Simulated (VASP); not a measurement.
# In2SiS5 (P4mm) in VASP: single point with PBE

Aim: the single point of In2SiS5 with PBE.

All numbers are computed with VASP 6.6.1; they aren't measurements. Logs are shortened: lines on timing, memory, paths and dates and some standing lists are left out, and cuts for length are marked.

## 1. The cell of the first run

It takes space group P4mm (No. 99, tetragonal). Conventional cell: a = 6.664 Å, b = 6.664 Å, c = 4.112 Å, α = 90.00°, β = 90.00°, γ = 90.00°. Within 4.2 Å of In (site symmetry 2mm) lie 12 S at 2.79 to 4.00 Å and 4 Si at 3.75 to 4.10 Å and 2 In at 4.11 Å. Si (site symmetry 4mm) has 4 S at 2.29 Å within 3.0 Å. S (site symmetry m) has 1 Si at 2.29 Å and 1 S at 2.47 Å and 2 In at 2.79 Å within 3.0 Å. S (site symmetry 4mm) has 4 S at 2.47 Å within 3.3 Å.

The cell was generated, and may not be a known phase.

## 2. Single point, PBE

INCAR reads:

```
SYSTEM = In2SiS5
PREC = Accurate ; ENCUT = 500
EDIFF = 1E-6 ; ISMEAR = 0
SIGMA = 0.15 ; LREAL = .FALSE.
LASPH = .TRUE. ; NELM = 120
ALGO = Normal ; ISIF = 2
LWAVE = .FALSE. ; LCHARG = .FALSE.
GGA = PE ; NBANDS = 40
GGA_COMPAT = .FALSE.
```

KPOINTS reads:

```
Automatic mesh
0
G
  2 2 2
  0 0 0
```

POSCAR reads:

```
In2SiS5
1.0
    6.6641527310      0.0000000000      0.0000000000
    0.0000000000      6.6641527310      0.0000000000
    0.0000000000      0.0000000000      4.1122448000
In Si S
2 1 5
Direct
    0.5000000000      0.0000000000      0.0641166441
    0.0000000000      0.5000000000      0.0641166441
    0.5000000000      0.5000000000      0.6445796737
    0.2588308450      0.2588308450      0.7034752939
    0.7411691550      0.7411691550      0.7034752939
    0.7411691550      0.2588308450      0.7034752939
    0.2588308450      0.7411691550      0.7034752939
    0.0000000000      0.0000000000      0.6043648122
```

Potentials or basis: VASP PAW PBE potentials, release 64 (In_d, Si, S).

Command:

```bash
$ cat potpaw_PBE.64/In_d/POTCAR potpaw_PBE.64/Si/POTCAR potpaw_PBE.64/S/POTCAR > POTCAR
$ mpirun -np 1 vasp_std > vasp.out
```

OUTCAR:

```text
SYSTEM = In2SiS5
   PREC = Accurate
   ENCUT = 500
   EDIFF = 1E-6
   ISMEAR = 0
   LREAL = .FALSE.
   LASPH = .TRUE.
   NELM = 120
   ISIF = 2
   GGA = PE

 ion  position               nearest neighbor table
   1  0.500  0.000  0.064-   4 2.79   5 2.79   6 2.79   7 2.79
   2  0.000  0.500  0.064-   4 2.79   5 2.79   6 2.79   7 2.79
   3  0.500  0.500  0.645-   4 2.29   5 2.29   6 2.29   7 2.29
   4  0.259  0.259  0.703-   3 2.29   8 2.47   1 2.79   2 2.79
   5  0.741  0.741  0.703-   3 2.29   8 2.47   1 2.79   2 2.79
   6  0.741  0.259  0.703-   3 2.29   8 2.47   1 2.79   2 2.79
   7  0.259  0.741  0.703-   3 2.29   8 2.47   1 2.79   2 2.79
   8  0.000  0.000  0.604-   4 2.47   5 2.47   6 2.47   7 2.47

  LATTYP: Found a simple tetragonal cell.
 ALAT       =     6.6641527310
 C/A-ratio  =     0.6170694109

  Lattice vectors:

 A1 = (   6.6641527310,   0.0000000000,   0.0000000000)
 A2 = (   0.0000000000,   6.6641527310,   0.0000000000)
 A3 = (   0.0000000000,   0.0000000000,   4.1122448000)

Analysis of symmetry for initial positions (statically):
=====================================================================
 Subroutine PRICEL returns:
 Original cell was already a primitive cell.

 Routine SETGRP: Setting up the symmetry group for a
 simple tetragonal supercell.

 Subroutine GETGRP returns: Found  8 space group operations
 (whereof  8 operations were pure point group operations)
 out of a pool of 16 trial point group operations.

The static configuration has the point symmetry C_4v.

Analysis of symmetry for dynamics (positions and initial velocities):
=====================================================================
 Subroutine PRICEL returns:
 Original cell was already a primitive cell.

 Routine SETGRP: Setting up the symmetry group for a
 simple tetragonal supercell.

 Subroutine GETGRP returns: Found  8 space group operations
 (whereof  8 operations were pure point group operations)
 out of a pool of 16 trial point group operations.

The dynamic configuration has the point symmetry C_4v.

 Subroutine INISYM returns: Found  8 space group operations
 (whereof  8 operations are pure point group operations),
 and found     1 'primitive' translations

----------------------------------------------------------------------------------------

                                     Primitive cell

  volume of cell :     182.6286

  direct lattice vectors                    reciprocal lattice vectors
     6.664152731  0.000000000  0.000000000     0.150056585  0.000000000  0.000000000
     0.000000000  6.664152731  0.000000000     0.000000000  0.150056585  0.000000000
     0.000000000  0.000000000  4.112244800     0.000000000  0.000000000  0.243176184

  length of vectors
     6.664152731  6.664152731  4.112244800     0.150056585  0.150056585  0.243176184

  position of ions in fractional coordinates (direct lattice)
     0.500000000  0.000000000  0.064116644
     0.000000000  0.500000000  0.064116644
     0.500000000  0.500000000  0.644579674
     0.258830845  0.258830845  0.703475294
     0.741169155  0.741169155  0.703475294
     0.741169155  0.258830845  0.703475294
     0.258830845  0.741169155  0.703475294
     0.000000000  0.000000000  0.604364812

  ion indices of the primitive-cell ions
   primitive index   ion index
                 1           1
                 2           2
                 3           3
                 4           4
                 5           5
                 6           6
                 7           7
                 8           8

----------------------------------------------------------------------------------------

 KPOINTS: Automatic mesh

Automatic generation of k-mesh.
 Grid dimensions read from file:
 generate k-points for:    2    2    2

 Generating k-lattice:

  Cartesian coordinates                     Fractional coordinates (reciprocal lattice)
     0.075028292  0.000000000  0.000000000     0.500000000  0.000000000  0.000000000
     0.000000000  0.075028292  0.000000000     0.000000000  0.500000000  0.000000000
     0.000000000  0.000000000  0.121588092     0.000000000  0.000000000  0.500000000

  Length of vectors
     0.075028292  0.075028292  0.121588092

  Shift w.r.t. Gamma in fractional coordinates (k-lattice)
     0.000000000  0.000000000  0.000000000

 Subroutine IBZKPT returns following result:
 ===========================================

 Found      6 irreducible k-points:

 Following reciprocal coordinates:
            Coordinates               Weight
  0.000000  0.000000  0.000000      1.000000
  0.500000  0.000000  0.000000      2.000000
  0.500000  0.500000  0.000000      1.000000
  0.000000  0.000000  0.500000      1.000000
  0.500000  0.000000  0.500000      2.000000
  0.500000  0.500000  0.500000      1.000000
   k-points           NKPTS =      6   k-points in BZ     NKDIM =      6   number of bands    NBANDS=     40
   number of dos      NEDOS =    301   number of ions     NIONS =      8
   total plane-waves  NPLWV =  75000
   dimension x,y,z NGX =    50 NGY =   50 NGZ =   30
   dimension x,y,z NGXF=   100 NGYF=  100 NGZF=   60
   ions per type =               2   1   5
   NGX,Y,Z   is equivalent  to a cutoff of  12.47, 12.47, 12.13 a.u.
   NGXF,Y,Z  is equivalent  to a cutoff of  24.95, 24.95, 24.26 a.u.
 SYSTEM =  In2SiS5
   PREC   = accura    normal or accurate (medium, high low for compatibility)
   ISTART =      0    job   : 0-new  1-cont  2-samecut
   ICHARG =      2    charge: 1-file 2-atom 10-const
   ISPIN  =      1    spin polarized calculation?
   LNONCOLLINEAR =      F non collinear calculations
   LSORBIT =      F    spin-orbit coupling
   LASPH  =      T    aspherical Exc in radial PAW
   ENCUT  =  500.0 eV  36.75 Ry    6.06 a.u.  12.15 12.15  7.50*2*pi/ulx,y,z
   NELM   =    120;   NELMIN=  2; NELMDL= -5     # of ELM steps
   EDIFF  = 0.1E-05   stopping-criterion for ELM
   LREAL  =      F    real-space projection
[... 7 lines left out ...]
   TEBEG  =    0.0;   TEEND  =   0.0 temperature during run
   PSTRESS=    0.0 pullay stress
   NELECT =      60.0000    total number of electrons
   NUPDOWN=      -1.0000    fix difference up-down
   EMIN   =  10.00;   EMAX   =-10.00  energy-range for DOS
   EFERMI =   0.00;   METHOD = LEGACY
   ISMEAR =     0;   SIGMA  =   0.15  broadening in eV -4-tet -1-fermi 0-gaus
   EFERMI_NEDOS =   21; number of points for ismear=-14 and -15
   IALGO  =     38    algorithm
   IMIX   =      4    mixing-type and parameters
     AMIX     =   0.40;   BMIX     =  1.00
     AMIX_MAG =   1.60;   BMIX_MAG =  1.00
  volume/ion in A,a.u.               =      22.83       154.05
  Fermi-wavevector in a.u.,A,eV,Ry     =   1.129628  2.134688 17.361857  1.276061
  Thomas-Fermi vector in A             =   2.266323
   LORBIT       =      0    0 simple, 1 ext, 2 COOP (PROOUT), +10 PAW based schemes
   GGA     = PE    functional components
   LHFCALC =     F    Hartree Fock is set to
   AEXX    =    0.0000 exact exchange contribution
   IVDW    =     0    specifies the selected vdW correction
   LEPSILON=     F    determine dielectric tensor
   LRPA    =     F    only Hartree local field effects (RPA)
 non-spin polarized calculation
 Gauss-broadening in eV      SIGMA  =   0.15
  energy-cutoff  :      500.00
  volume of cell :      182.63
 maximum number of plane-waves:      4671
 NGX is ok and might be reduce to    50

 number of electron      60.0000009 magnetization

 Free energy of the ion-electron system (eV)
  ---------------------------------------------------
  ext. energy  EPLUGINS =         0.00000000
  ---------------------------------------------------
  free energy    TOTEN  =       -30.49635658 eV

  energy without entropy =      -30.44886058  energy(sigma->0) =      -30.47260858

 E-fermi :   5.1293     XC(G=0):  -9.4456

 val. band max:        4.9256892596   @ k =   0.5000   0.0000   0.5000
 cond. band min:       5.2095146192   @ k =   0.5000   0.0000   0.0000
 fundamental gap:      0.2838253596
 Fermi energy:         5.1293116365

 k-point     1 :       0.0000    0.0000    0.0000
  band No.  band energies     occupation
      1      -9.9317      2.00000
      2      -9.1587      2.00000
      3      -9.1213      2.00000
      4      -9.1213      2.00000
      5      -9.0301      2.00000
      6      -9.0171      2.00000
[... 32 lines left out ...]
     39       9.9156      0.00000
     40      10.5135      0.00000

 k-point     2 :       0.5000    0.0000    0.0000
  band No.  band energies     occupation
      1      -9.5969      2.00000
      2      -9.2781      2.00000
      3      -9.1539      2.00000
      4      -9.1267      2.00000
      5      -9.0229      2.00000
      6      -9.0223      2.00000
[... 32 lines left out ...]
     39       9.8293      0.00000
     40       9.9770      0.00000

 k-point     3 :       0.5000    0.5000    0.0000
  band No.  band energies     occupation
      1      -9.4666      2.00000
      2      -9.2604      2.00000
      3      -9.1394      2.00000
      4      -9.1394      2.00000
      5      -9.0217      2.00000
      6      -9.0217      2.00000
[... 32 lines left out ...]
     39      11.2445      0.00000
     40      11.2816      0.00000

 k-point     4 :       0.0000    0.0000    0.5000
  band No.  band energies     occupation
      1      -9.7463      2.00000
      2      -9.2375      2.00000
      3      -9.2375      2.00000
      4      -9.1088      2.00000
      5      -9.0397      2.00000
      6      -9.0397      2.00000
[... 32 lines left out ...]
     39      11.1677      0.00000
     40      11.1677      0.00000

 k-point     5 :       0.5000    0.0000    0.5000
  band No.  band energies     occupation
      1      -9.5513      2.00000
      2      -9.3393      2.00000
      3      -9.1872      2.00000
      4      -9.1441      2.00000
      5      -9.0216      2.00000
      6      -9.0174      2.00000
[... 32 lines left out ...]
     39       9.7641      0.00000
     40      10.3754      0.00000

 k-point     6 :       0.5000    0.5000    0.5000
  band No.  band energies     occupation
      1      -9.5348      2.00000
      2      -9.3991      2.00000
      3      -9.0889      2.00000
      4      -9.0889      2.00000
      5      -9.0479      2.00000
      6      -9.0286      2.00000
[... 32 lines left out ...]
     39      10.5121      0.00000
     40      10.5154      0.00000

------------------------ aborting loop because EDIFF is reached ----------------------------------------

  FORCE on cell =-STRESS in cart. coord.  units (eV):
  Direction    XX          YY          ZZ          XY          YZ          ZX
  --------------------------------------------------------------------------------------
  -------------------------------------------------------------------------------------
  Total        0.2155568      0.2155568      0.0642275      0.0000000      0.0000000      0.0000000
  in kB        1.8910517      1.8910517      0.5634592      0.0000000      0.0000000      0.0000000
  external PRESSURE =       1.4485209 kB  Pullay stress =       0.0000000 kB

 VOLUME and BASIS-vectors are now :
 -----------------------------------------------------------------------------
  energy-cutoff  :      500.00
  volume of cell :      182.63
      direct lattice vectors                 reciprocal lattice vectors
     6.664152731  0.000000000  0.000000000     0.150056585  0.000000000  0.000000000
     0.000000000  6.664152731  0.000000000     0.000000000  0.150056585  0.000000000
     0.000000000  0.000000000  4.112244800     0.000000000  0.000000000  0.243176184

 POSITION                                       TOTAL-FORCE (eV/Angst)
 -----------------------------------------------------------------------------------
      3.33208      0.00000      0.26366        -0.000000      0.000000      0.021581
      0.00000      3.33208      0.26366        -0.000000      0.000000      0.021581
      3.33208      3.33208      2.65067        -0.000000      0.000000      0.064053
      1.72489      1.72489      2.89286         0.007995      0.007995     -0.020371
      4.93926      4.93926      2.89286        -0.007995     -0.007995     -0.020371
      4.93926      1.72489      2.89286        -0.007995      0.007995     -0.020371
      1.72489      4.93926      2.89286         0.007995     -0.007995     -0.020371
      0.00000      0.00000      2.48530         0.000000      0.000000     -0.025730
 -----------------------------------------------------------------------------------
    total drift:                                0.000000      0.000000     -0.000854

  FREE ENERGIE OF THE ION-ELECTRON SYSTEM (eV)
  ---------------------------------------------------
  free  energy   TOTEN  =       -30.4963565767 eV

  energy  without entropy=      -30.4488605797  energy(sigma->0) =      -30.47260858
```

It took 38 s on 1 thread of Intel Xeon 8481C, shared host; peak memory 0.26 GiB.

What came out:

```yaml
Free_energy: -30.4964 eV
Pressure: 0.1 GPa
Largest_force: 0.064 eV/Å
Band_gap_on_the_k_mesh: zero (bands 30 and 31 overlap by 0.37 eV)
```

Forces on the atoms (eV/Å):
```
In   0.000  0.000  0.022
In   0.000  0.000  0.022
Si   0.000  0.000  0.064
S    0.008  0.008 -0.020
S   -0.008 -0.008 -0.020
S   -0.008  0.008 -0.020
S    0.008 -0.008 -0.020
S    0.000  0.000 -0.026
```

Levels at points of the mesh, in eV from the Fermi level:
| k point | band 27 | band 28 | band 29 | band 30 | band 31 | band 32 | band 33 | band 34 |
| --- | --- | --- | --- | --- | --- | --- | --- | --- |
| (0.00, 0.00, 0.00) | -1.46 | -1.29 | -0.41 | 0.17 | 0.17 | 0.74 | 1.48 | 2.55 |
| (0.50, 0.00, 0.00) | -1.51 | -1.41 | -1.29 | -0.88 | 0.08 | 1.51 | 1.91 | 3.54 |
| (0.50, 0.50, 0.00) | -1.26 | -0.75 | -0.42 | -0.42 | 0.83 | 1.07 | 1.07 | 1.62 |
| (0.00, 0.00, 0.50) | -1.88 | -1.87 | -0.83 | -0.38 | 0.16 | 0.16 | 1.72 | 2.22 |
| (0.50, 0.00, 0.50) | -2.08 | -1.53 | -1.27 | -1.08 | -0.20 | 0.66 | 1.87 | 3.27 |
| (0.50, 0.50, 0.50) | -1.71 | -0.76 | 0.11 | 0.11 | 0.23 | 0.23 | 0.50 | 1.70 |

Caveat: the k points lie up to 0.76 Å⁻¹ apart; semilocal functionals underestimate gaps, and a narrow one can read as zero; spin-orbit coupling is left out, which moves the levels of the heavy elements.

The gap in the log of VASP goes by the Fermi energy; the results here count the filled bands.